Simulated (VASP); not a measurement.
Set up this calculation in VASP 6.6.1, as the native input.

* Task: relaxation of the atoms
* Functional: PBE
* Potentials or basis: VASP PAW PBE potentials, release 64 (N, Zr_sv)
* Cutoff: 520 eV
* k mesh: 4 × 4 × 1
* Occupations: gaussian, width 0.1 eV
* Spin: no spin polarisation
* Dipole correction: yes
* Atoms held fixed (from 0): [0, 1, 2, 3, 4, 5, 6, 7, 12, 13, 14, 15]
* Further INCAR settings: ALGO = Normal; EDIFF = 1e-07; NELMDL = -8; IBRION = 2; EDIFFG = -0.03; NSW = 90

The structure of ZrN lies in POSCAR:

```
ZrN
1.0
    6.4978188337      0.0000000000      0.0000000000
   -3.2489094169      5.6272761792      0.0000000000
    0.0000000000      0.0000000000     22.6318085765
N Zr
12 12
Selective dynamics
Direct
    0.1666666667      0.3333333333      0.3534847855  F F F
    0.1666666667      0.8333333333      0.3534847855  F F F
    0.6666666667      0.3333333333      0.3534847855  F F F
    0.6666666667      0.8333333333      0.3534847855  F F F
    0.5000000000      0.5000000000      0.4706969571  F F F
    0.5000000000      0.0000000000      0.4706969571  F F F
    0.0000000000      0.5000000000      0.4706969571  F F F
    0.0000000000      0.0000000000      0.4706969571  F F F
    0.8333333333      0.6666666667      0.5879091287  T T T
    0.8333333333      0.1666666667      0.5879091287  T T T
    0.3333333333      0.6666666667      0.5879091287  T T T
    0.3333333333      0.1666666667      0.5879091287  T T T
    0.3333333333      0.1666666667      0.4120908713  F F F
    0.3333333333      0.6666666667      0.4120908713  F F F
    0.8333333333      0.1666666667      0.4120908713  F F F
    0.8333333333      0.6666666667      0.4120908713  F F F
    0.6666666667      0.3333333333      0.5293030429  T T T
    0.6666666667      0.8333333333      0.5293030429  T T T
    0.1666666667      0.3333333333      0.5293030429  T T T
    0.1666666667      0.8333333333      0.5293030429  T T T
    0.0000000000      0.5000000000      0.6465152145  T T T
    0.0000000000      0.0000000000      0.6465152145  T T T
    0.5000000000      0.5000000000      0.6465152145  T T T
    0.5000000000      0.0000000000      0.6465152145  T T T
```

These files were run (other wordings do the same):

INCAR

```
PREC = Accurate
ENCUT = 520
EDIFF = 1E-7
ISMEAR = 0
SIGMA = 0.1
LREAL = F
LASPH = T
NELM = 120
ALGO = Normal
ISIF = 2
LWAVE = F
LCHARG = F
LDIPOL = T
IDIPOL = 3
DIPOL = 0.5 0.5 0.500
GGA = PE
IBRION = 2
NSW = 90
EDIFFG = -0.03
GGA_COMPAT = F
NELMIN = 4
NELMDL = -8
KPAR = 4
```

KPOINTS

```
regular mesh
0
Gamma
  4 4 1
```

Potentials or basis: VASP PAW PBE potentials, release 64 (N, Zr_sv).

The run is started by

```sh
$ cat potpaw_PBE.64/N/POTCAR potpaw_PBE.64/Zr_sv/POTCAR > POTCAR
$ mpirun -np 4 vasp_std > vasp.out
```

Results of the run:

```yaml
Energy_gained_by_relaxing: 5.7 meV/atom
Ionic_steps: 4
Band_gap_on_the_k_mesh: zero (bands 102 and 103 overlap by 0.44 eV)
```

It took 28 min on 4 MPI ranks on Oxide Virtual Turin-like Processor, with other jobs on the host, peak memory 1.1 GiB a rank.
